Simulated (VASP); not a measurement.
# CaH2F4 (Fddd) in VASP: electric field gradients with r2SCAN

Aim: the electric field gradients of CaH2F4 with r2SCAN.

Program: VASP 6.6.1. These are calculated values, not measurements. Logs are shortened: lines on timing, memory, paths and dates and some standing lists are left out, and cuts for length are marked.

## 1. The cell of the first run

Symmetry: Fddd, No. 70, orthorhombic system. The conventional cell has a = 5.555 Å, b = 10.077 Å, c = 10.532 Å, α = 90.00°, β = 90.00°, γ = 90.00°. Ca (site symmetry 222) has 8 F at 2.34 to 2.36 Å and 4 H at 3.05 Å within 3.1 Å. Within 1.5 Å of H (site symmetry 2) lie 2 F at 1.14 Å. F (site symmetry 1) has 1 H at 1.14 Å within 1.5 Å.

## 2. Electric field gradients, r2SCAN

Input file POSCAR:

```
CaH2F4
1.0
    0.0000000000      5.0382737600      5.2657859500
    2.7777459900      0.0000000000      5.2657859500
    2.7777459900      5.0382737600      0.0000000000
Ca H F
2 4 8
Direct
    0.5000000000      0.5000000000      0.5000000000
    0.7500000000      0.7500000000      0.7500000000
    0.3693073800      0.3693073800      0.1306926200
    0.1306926200      0.1306926200      0.3693073800
    0.8806926200      0.8806926200      0.1193073800
    0.1193073800      0.1193073800      0.8806926200
    0.2755407500      0.4604129500      0.3629633300
    0.9010829700      0.3629633300      0.4604129500
    0.3629633300      0.9010829700      0.2755407500
    0.4604129500      0.2755407500      0.9010829700
    0.9744592500      0.7895870500      0.8870366700
    0.3489170300      0.8870366700      0.7895870500
    0.8870366700      0.3489170300      0.9744592500
    0.7895870500      0.9744592500      0.3489170300
```

Input file INCAR.step1:

```
PREC = Accurate ; ENCUT = 520
ISMEAR = -1 ; SIGMA = 0.02
LREAL = F ; LASPH = T
NELM = 100 ; NBANDS = 53
GGA = PE ; ALGO = Normal
EDIFF = 1E-4 ; LWAVE = T
LCHARG = F
```

Input file INCAR.step2:

```
PREC = Accurate ; ENCUT = 520
EDIFF = 1E-8 ; ISMEAR = -1
SIGMA = 0.02 ; LREAL = F
LASPH = T ; NELM = 100
ALGO = Normal ; ISIF = 2
LWAVE = F ; LCHARG = F
METAGGA = R2SCAN ; LMIXTAU = T
LEFG = T ; NBANDS = 53
ISTART = 1
```

Input file KPOINTS:

```
Automatic mesh
0
Gamma
  6 6 6
```

Potentials or basis: VASP PAW PBE potentials, release 64 (Ca_sv, H, F).

On the command line:

```sh
cat potpaw_PBE.64/Ca_sv/POTCAR potpaw_PBE.64/H/POTCAR potpaw_PBE.64/F/POTCAR > POTCAR
cp INCAR.step1 INCAR
mpirun -np 1 vasp_std > vasp.out
cp INCAR.step2 INCAR
mpirun -np 1 vasp_std > vasp.out
```

OUTCAR:

```text
PREC = Accurate
   ENCUT = 520
   EDIFF = 1E-8
   ISMEAR = -1
   LREAL = F
   LASPH = T
   NELM = 100
   ISIF = 2
   METAGGA = R2SCAN
   ISTART = 1

 ion  position               nearest neighbor table
   1  0.500  0.500  0.500-   8 2.34  10 2.34   9 2.34   7 2.34  14 2.36  11 2.36  13 2.36  12 2.36

   2  0.750  0.750  0.750-  12 2.34  14 2.34  13 2.34  11 2.34  10 2.36   7 2.36   9 2.36   8 2.36

   3  0.369  0.369  0.131-   7 1.14  10 1.14
   4  0.131  0.131  0.369-   9 1.14   8 1.14
   5  0.881  0.881  0.119-  11 1.14  14 1.14
   6  0.119  0.119  0.881-  13 1.14  12 1.14
   7  0.276  0.460  0.363-   3 1.14   1 2.34   2 2.36
   8  0.901  0.363  0.460-   4 1.14   1 2.34   2 2.36
   9  0.363  0.901  0.276-   4 1.14   1 2.34   2 2.36
  10  0.460  0.276  0.901-   3 1.14   1 2.34   2 2.36
  11  0.974  0.790  0.887-   5 1.14   2 2.34   1 2.36
  12  0.349  0.887  0.790-   6 1.14   2 2.34   1 2.36
  13  0.887  0.349  0.974-   6 1.14   2 2.34   1 2.36
  14  0.790  0.974  0.349-   5 1.14   2 2.34   1 2.36

  LATTYP: Found a face centered orthorhombic cell.
 ALAT       =     5.5554919800
 B/A-ratio  =     1.8137993100
 C/A-ratio  =     1.8957046357

  Lattice vectors:

 A1 = (   0.0000000000,   5.0382737600,   5.2657859500)
 A2 = (   2.7777459900,   0.0000000000,   5.2657859500)
 A3 = (   2.7777459900,   5.0382737600,   0.0000000000)

Analysis of symmetry for initial positions (statically):
=====================================================================
 Subroutine PRICEL returns:
 Original cell was already a primitive cell.

 Routine SETGRP: Setting up the symmetry group for a
 face centered orthorhombic supercell.

 Subroutine GETGRP returns: Found  8 space group operations
 (whereof  4 operations were pure point group operations)
 out of a pool of  8 trial point group operations.

The static configuration has the point symmetry D_2 .
 The point group associated with its full space group is D_2h.

Analysis of symmetry for dynamics (positions and initial velocities):
=====================================================================
 Subroutine PRICEL returns:
 Original cell was already a primitive cell.

 Routine SETGRP: Setting up the symmetry group for a
 face centered orthorhombic supercell.

 Subroutine GETGRP returns: Found  8 space group operations
 (whereof  4 operations were pure point group operations)
 out of a pool of  8 trial point group operations.

The dynamic configuration has the point symmetry D_2 .
 The point group associated with its full space group is D_2h.

 Subroutine INISYM returns: Found  8 space group operations
 (whereof  4 operations are pure point group operations),
 and found     1 'primitive' translations

----------------------------------------------------------------------------------------

                                     Primitive cell

  volume of cell :     147.3898

  direct lattice vectors                    reciprocal lattice vectors
     0.000000000  5.038273760  5.265785950    -0.180002060  0.099240340  0.094952587
     2.777745990  0.000000000  5.265785950     0.180002060 -0.099240340  0.094952587
     2.777745990  5.038273760  0.000000000     0.180002060  0.099240340 -0.094952587

  length of vectors
     7.287846332  5.953517822  5.753266487     0.226418596  0.226418596  0.226418596

  position of ions in fractional coordinates (direct lattice)
     0.500000000  0.500000000  0.500000000
     0.750000000  0.750000000  0.750000000
     0.369307380  0.369307380  0.130692620
     0.130692620  0.130692620  0.369307380
     0.880692620  0.880692620  0.119307380
     0.119307380  0.119307380  0.880692620
     0.275540750  0.460412950  0.362963330
     0.901082970  0.362963330  0.460412950
     0.362963330  0.901082970  0.275540750
     0.460412950  0.275540750  0.901082970
     0.974459250  0.789587050  0.887036670
[... 122 lines left out ...]
   LRPA    =     F    only Hartree local field effects (RPA)
 non-spin polarized calculation
  energy-cutoff  :      520.00
  volume of cell :      147.39
 maximum number of plane-waves:      3985
   NGX = 27   NGY = 23   NGZ = 21

 number of electron      80.0000005 magnetization

 Free energy of the ion-electron system (eV)
  ---------------------------------------------------
  ext. energy  EPLUGINS =         0.00000000
  ---------------------------------------------------
  free energy    TOTEN  =       -91.76215860 eV

  energy without entropy =      -91.76215860  energy(sigma->0) =      -91.76215860

 E-fermi :  -2.8015     XC(G=0):  -9.6768

 val. band max:       -3.2388757854   @ k =   0.0000   0.0000   0.0000
 cond. band min:       5.3990902884   @ k =   0.0000   0.0000   0.0000
 fundamental gap:      8.6379660738
 Fermi energy:        -2.8015471083

 k-point     1 :       0.0000    0.0000    0.0000
  band No.  band energies     occupation
      1     -40.2001      2.00000
      2     -40.1777      2.00000
      3     -25.4375      2.00000
      4     -25.3374      2.00000
      5     -25.1119      2.00000
      6     -24.9658      2.00000
[... 1309 lines left out ...]
     51       8.7364      0.00000
     52       9.1092      0.00000

 [... further k-points ...]

 [bands above 52 left out]

------------------------ aborting loop because EDIFF is reached ----------------------------------------

  FORCE on cell =-STRESS in cart. coord.  units (eV):
  Direction    XX          YY          ZZ          XY          YZ          ZX
  --------------------------------------------------------------------------------------
  -------------------------------------------------------------------------------------
  Total        0.3617759      0.2470399     -0.0541385      0.0000000      0.0000000      0.0000000
  in kB        3.9326270      2.6854076     -0.5885041      0.0000000      0.0000000      0.0000000
  external PRESSURE =       2.0098435 kB  Pullay stress =       0.0000000 kB

 VOLUME and BASIS-vectors are now :
 -----------------------------------------------------------------------------
  energy-cutoff  :      520.00
  volume of cell :      147.39
      direct lattice vectors                 reciprocal lattice vectors
     0.000000000  5.038273760  5.265785950    -0.180002060  0.099240340  0.094952587
     2.777745990  0.000000000  5.265785950     0.180002060 -0.099240340  0.094952587
     2.777745990  5.038273760  0.000000000     0.180002060  0.099240340 -0.094952587

 POSITION                                       TOTAL-FORCE (eV/Angst)
 -----------------------------------------------------------------------------------
      2.77775      5.03827      5.26579        -0.000000      0.000000      0.000000
      4.16662      7.55741      7.89868        -0.000000      0.000000      0.000000
      1.38887      2.51914      3.88939        -0.000000      0.000000      0.008750
      1.38887      2.51914      1.37640        -0.000000      0.000000     -0.008750
      2.77775      5.03827      9.27508        -0.000000      0.000000     -0.008750
      2.77775      5.03827      1.25649        -0.000000      0.000000      0.008750
      2.28713      3.21696      3.87537        -0.003098      0.016121     -0.000089
      2.28713      6.85959      6.65620        -0.003098     -0.016121      0.000089
      3.26836      3.21696      6.65620         0.003098      0.016121      0.000089
      3.26836      6.85959      3.87537         0.003098     -0.016121     -0.000089
      4.65723      9.37873      9.28909         0.003098     -0.016121      0.000089
      4.65723      5.73610      6.50827         0.003098      0.016121     -0.000089
      3.67600      9.37873      6.50827        -0.003098     -0.016121     -0.000089
      3.67600      5.73610      9.28909        -0.003098      0.016121      0.000089
 -----------------------------------------------------------------------------------
    total drift:                               -0.000000     -0.000000      0.000000

  FREE ENERGIE OF THE ION-ELECTRON SYSTEM (eV)
  ---------------------------------------------------
  free  energy   TOTEN  =       -91.7621586015 eV

  energy  without entropy=      -91.7621586014  energy(sigma->0) =      -91.76215860

 Electric field gradients (V/A^2)
---------------------------------------------------------------------
 ion       V_xx      V_yy      V_zz      V_xy      V_xz      V_yz
---------------------------------------------------------------------
   1      -2.757    -5.405     8.162     0.001     0.000     0.001
   2      -2.757    -5.405     8.162     0.001     0.000     0.001
   3       4.291     0.418    -4.709     6.815    -0.001    -0.001
   4       4.291     0.418    -4.709    -6.815    -0.000    -0.001
   5       4.291     0.418    -4.709     6.815    -0.001    -0.001
   6       4.291     0.418    -4.709    -6.815    -0.000    -0.001
   7      46.489     6.244   -52.734    77.031   -13.207    13.614
   8      46.492     6.243   -52.735   -77.040    13.201    13.615
   9      46.485     6.244   -52.729   -77.033   -13.209   -13.605
  10      46.486     6.243   -52.730    77.035    13.200   -13.604
  11      46.489     6.244   -52.734    77.031   -13.207    13.614
  12      46.492     6.243   -52.735   -77.040    13.201    13.615
  13      46.485     6.244   -52.729   -77.033   -13.209   -13.605
  14      46.486     6.243   -52.730    77.035    13.200   -13.604
---------------------------------------------------------------------

 Electric field gradients after diagonalization (V/A^2)
 (convention: |V_zz| > |V_xx| > |V_yy|)
----------------------------------------------------------------------
 ion       V_xx      V_yy      V_zz     asymmetry (V_yy - V_xx)/ V_zz
----------------------------------------------------------------------
   1      -5.405    -2.757     8.162       0.324
   2      -5.405    -2.757     8.162       0.324
   3      -4.730    -4.709     9.439       0.002
   4      -4.730    -4.709     9.439       0.002
   5      -4.730    -4.709     9.439       0.002
   6      -4.730    -4.709     9.439       0.002
   7     -71.853   -34.158   106.011       0.356
   8     -71.855   -34.166   106.022       0.355
   9     -71.846   -34.164   106.011       0.355
  10     -71.843   -34.171   106.014       0.355
  11     -71.853   -34.158   106.011       0.356
  12     -71.855   -34.166   106.022       0.355
  13     -71.846   -34.164   106.011       0.355
  14     -71.843   -34.171   106.014       0.355
----------------------------------------------------------------------

           NMR quadrupolar parameters

 Cq : quadrupolar parameter    Cq=e*Q*V_zz/h
 eta: asymmetry parameters     (V_yy - V_xx)/ V_zz
 Q  : nuclear electric quadrupole moment in mb (millibarn)
----------------------------------------------------------------------
 ion       Cq(MHz)       eta       Q (mb)
----------------------------------------------------------------------
   1       0.020       0.324       1.000
   2       0.020       0.324       1.000
   3       0.023       0.002       1.000
   4       0.023       0.002       1.000
   5       0.023       0.002       1.000
   6       0.023       0.002       1.000
   7       0.256       0.356       1.000
   8       0.256       0.355       1.000
   9       0.256       0.355       1.000
  10       0.256       0.355       1.000
  11       0.256       0.356       1.000
  12       0.256       0.355       1.000
  13       0.256       0.355       1.000
  14       0.256       0.355       1.000
----------------------------------------------------------------------
```

It took 44 min on 1 thread of Intel Xeon Platinum 8375C at 2.90GHz (Ice Lake), shared host; peak memory 0.57 GiB.

What came out:

```
Free energy            : -91.7622 eV
Pressure               : 0.2 GPa
Largest force          : 0.016 eV/Å
Band gap on the k mesh : 8.64 eV, direct
```

Forces on the atoms (eV/Å):
```
Ca   0.000  0.000  0.000
Ca   0.000  0.000  0.000
H    0.000  0.000  0.009
H    0.000  0.000 -0.009
H    0.000  0.000 -0.009
H    0.000  0.000  0.009
F   -0.003  0.016  0.000
F   -0.003 -0.016  0.000
F    0.003  0.016  0.000
F    0.003 -0.016  0.000
F    0.003 -0.016  0.000
F    0.003  0.016  0.000
F   -0.003 -0.016  0.000
F   -0.003  0.016  0.000
```

Electric field gradients, principal values (V/Å²):
| atom | least | middle | greatest (by size) |
| --- | --- | --- | --- |
| 1 Ca | -2.757 | -5.405 | 8.162 |
| 2 Ca | -2.757 | -5.405 | 8.162 |
| 3 H | -4.709 | -4.730 | 9.439 |
| 4 H | -4.709 | -4.730 | 9.439 |
| 5 H | -4.709 | -4.730 | 9.439 |
| 6 H | -4.709 | -4.730 | 9.439 |
| 7 F | -34.158 | -71.853 | 106.011 |
| 8 F | -34.166 | -71.855 | 106.022 |
| 9 F | -34.164 | -71.846 | 106.011 |
| 10 F | -34.171 | -71.843 | 106.014 |
| 11 F | -34.158 | -71.853 | 106.011 |
| 12 F | -34.166 | -71.855 | 106.022 |
| 13 F | -34.164 | -71.846 | 106.011 |
| 14 F | -34.171 | -71.843 | 106.014 |

Caveat: without QUAD_EFG the Cq values of the log hold for a quadrupole moment of 1 mb, not for the nuclei; the PAW data sets were made with another functional, which shifts forces and pressure a little. r2SCAN opens gaps a little over a GGA but as a rule still falls short of measured ones.
